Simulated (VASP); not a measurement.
A run of VASP 6.6.1 is set up as follows.

File INCAR:

```
PREC = Accurate
ENCUT = 600
EDIFF = 1E-6
ISMEAR = 0
SIGMA = 0.1
LREAL = F
LASPH = T
NELM = 80
ALGO = Normal
ISIF = 3
LWAVE = F
LCHARG = F
GGA = PE
IBRION = 2
NSW = 100
EDIFFG = -0.01
```

The input KPOINTS:

```
regular mesh
0
Gamma
  18 18 14
```

The input POSCAR:

```
ZrB2
1.0
    3.1675246616      0.0000000000      0.0000000000
   -1.5837623308      2.7431568240      0.0000000000
    0.0000000000      0.0000000000      3.5523880600
Zr B
1 2
Direct
    0.0000000000      0.0000000000      0.0000000000
    0.3333333300      0.6666666700      0.5000000000
    0.6666666700      0.3333333300      0.5000000000
```

Potentials or basis: VASP PAW PBE potentials, release 64 (Zr_sv, B).

The run is started by

```sh
$ cat potpaw_PBE.64/Zr_sv/POTCAR potpaw_PBE.64/B/POTCAR > POTCAR
$ mpirun -np 1 vasp_std > vasp.out
```

Question: Predict the band gap on the k mesh.

Answer: Zero (bands 9 and 10 overlap by 1.18 eV).

The path:
```
step  energy change (eV)  largest force (eV/Å)  pressure (GPa)  volume (Å³)
   1              0.0000                0.0000            0.07        30.87
   2             -0.0004                0.0000           -0.16        30.89
   3             -0.0004                0.0000           -0.15        30.89
   4             -0.0004                0.0000            0.17        30.84
   5             -0.0004                0.0000            0.05        30.86
```

Time and hardware: the PBE cell relaxation behind this (3 atoms in its input) needed 6.7 min on one MPI rank of AMD EPYC 7R43 (Zen 3). The host was shared, so the time is rough.
